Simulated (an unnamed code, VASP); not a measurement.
One calculation of N, two programs

INCAR

```
SYSTEM = N
PREC = Accurate
ENCUT = 520
EDIFF = 1E-6
ISMEAR = 0
SIGMA = 0.15
LREAL = .False.
LASPH = .True.
NELM = 100
ALGO = Normal
ISIF = 2
LWAVE = .False.
LCHARG = .False.
GGA = CA
NBANDS = 12
```

The input KPOINTS:

```
Automatic mesh
0
Gamma
  15 15 8
  0 0 0
```

Contents of POSCAR:

```
N
1.0
    3.6290016496      0.0000000000      0.0000000000
   -1.8145008248      3.1428076190      0.0000000000
    0.0000000000      0.0000000000      5.4188000000
N
2
Direct
    0.3333333333      0.6666666667      0.2500000000
    0.6666666667      0.3333333333      0.7500000000
```

Input for the unnamed code:

```yaml
crystal:
  lattice:
    - [3.6290016496, 0.0, 0.0]
    - [-1.8145008248, 3.142807619, 0.0]
    - [0.0, 0.0, 5.4188]
  atoms:
    - { symbol: "N", position: [0.3333333333, 0.6666666667, 0.25] }
    - { symbol: "N", position: [0.6666666667, 0.3333333333, 0.75] }
basis:
  ecutwfc: 420
kpoints:
  mp_grid: { grid: [15, 15, 8] }
hamiltonian:
  xc: lda
scf:
  occupations: { method: gaussian, width: 0.15 }
output:
  forces: true
  stress: true
  eigenvalues: true
```

Change from the starting cell: strain +0.000 along x and y, -0.080 along z, atoms carried along.

Alike in both runs: task single point; functional LDA; k mesh 15 × 15 × 8; occupations gaussian, width 0.15 eV; no spin polarisation.

|  | VASP | unnamed code |
| --- | --- | --- |
| version | VASP 6.6.1 | unnamed code |
| potentials or method | VASP PAW LDA potentials, release 64 (N) | scalar-relativistic, plane waves, PAW |
| plane-wave cutoff (eV) | 520 | 420 |
| valence electrons in the cell | 10 | 10 |

```tsv
	VASP	unnamed code	unnamed code less VASP
gap on the k mesh at the Fermi level (eV)	none	none	-
pressure (GPa)	-10.2	-10.1	+0.12
traceless stress, the component that is largest in VASP (GPa)	-1.88	-1.86	+0.019
```

LDA's correlation is that of Perdew and Zunger in VASP and of Perdew and Wang (1992) in the unnamed code. A gap of «none» marks a metal or a gap that the smearing closes.
